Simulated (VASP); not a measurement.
## B16P16H (a cell with a defect): single point with PBE

System: B16P16H (a cell with a defect).

```
B P H
1.0
    -4.54810    4.54810   -4.54810
     4.54810    4.54810    4.54810
     4.54810   -4.54810   -4.54810
B P H
16 16 1
Direct
  0.99744 0.99964 0.00110
  0.99745 0.25095 0.74980
  0.99803 0.49988 0.50127
  0.99803 0.75110 0.25003
  0.25415 0.00077 0.75092
  0.24637 0.24856 0.49897
  0.31745 0.49990 0.25005
  0.24637 0.74881 0.99872
  0.49769 0.00013 0.50134
  0.50047 0.24500 0.25003
  0.50048 0.49988 0.99516
  0.49768 0.75118 0.75028
  0.75325 0.99900 0.25004
  0.74679 0.24865 0.99880
  0.75325 0.49988 0.74915
  0.75536 0.75476 0.50491
  0.00492 0.00439 0.75455
  0.99734 0.25066 0.50032
  0.98476 0.49987 0.25003
  0.99734 0.75015 0.00081
  0.24657 0.99937 0.49925
  0.24648 0.24065 0.25004
  0.24648 0.49989 0.99080
  0.24657 0.74910 0.74953
  0.50040 0.99537 0.25003
  0.49677 0.24908 0.99923
  0.50040 0.49987 0.74552
  0.50574 0.75913 0.50929
  0.74707 0.00038 0.99976
  0.74707 0.24961 0.75054
  0.74757 0.49988 0.50083
  0.74757 0.75068 0.25003
  0.47559 0.49988 0.25003
```

| Quantity | Value |
| --- | --- |
| Program | VASP 6.6.1 |
| Task | single point |
| Functional | PBE |
| Potentials or basis | VASP PAW PBE potentials, release 64 (B, P, H) |
| Cutoff | 420 eV |
| k mesh | 1 × 1 × 1 |
| Occupations | fermi-dirac, width 0.01 eV |
| Spin | collinear spin |
| Fixed moment | 1 μB |
| Dipole correction | no |
| Further INCAR settings | LREAL = Auto; ALGO = Normal; EDIFF = 1e-06; NBANDS = 90 |

```
Pressure                                              : 3.6 GPa
Largest force                                         : 0.024 eV/Å
Net moment                                            : 1.00 μB per cell
Site moments                                          : B +0.01, +0.02, +0.00, +0.03 (each value once); P +0.01, +0.17, +0.02 (each value once); H +0.01 μB
Valence electrons inside the program's atomic spheres : B 1.95, 1.96, 2.02, 1.92 (each value once); P 2.58, 2.57, 2.56 (each value once); H 0.63
```

Forces in eV/Å, atoms in the order of the input:
```
B    0.000  0.001 -0.002
B    0.000  0.001 -0.001
B   -0.001  0.000  0.003
B    0.000 -0.003  0.000
B   -0.001  0.001 -0.001
B   -0.002  0.002  0.000
B    0.009 -0.010  0.009
B   -0.002  0.001 -0.002
B   -0.002  0.000 -0.002
B    0.002  0.002  0.000
B    0.002 -0.001 -0.001
B   -0.002  0.002  0.001
B   -0.002  0.001 -0.001
B    0.002  0.000  0.000
B   -0.002  0.002 -0.001
B   -0.001 -0.002  0.001
P    0.000  0.000  0.000
P    0.003  0.000  0.001
P    0.003 -0.003  0.002
P    0.003 -0.001  0.002
P    0.001 -0.001  0.003
P   -0.001  0.000 -0.001
P   -0.001  0.001 -0.002
P    0.001 -0.002  0.001
P    0.000 -0.001  0.000
P    0.002  0.000  0.001
P   -0.001  0.000  0.000
P   -0.001  0.000 -0.001
P    0.002  0.000  0.003
P    0.001 -0.003  0.002
P    0.000 -0.001  0.000
P    0.001 -0.001  0.001
H   -0.014  0.014 -0.014
```

Stress tensor (GPa, compression positive):
```
 3.65  0.13 -0.13
 0.13  3.65  0.13
-0.13  0.13  3.65
```

It took 2.2 min on 1 thread of Intel Xeon 8481C, on a shared host, peak memory 0.49 GiB.

Caveat: the k points lie up to 0.98 Å⁻¹ apart, too coarse for converged energies, forces and pressures; the total moment is fixed, so each spin has its own Fermi level and the state may be an excited one.
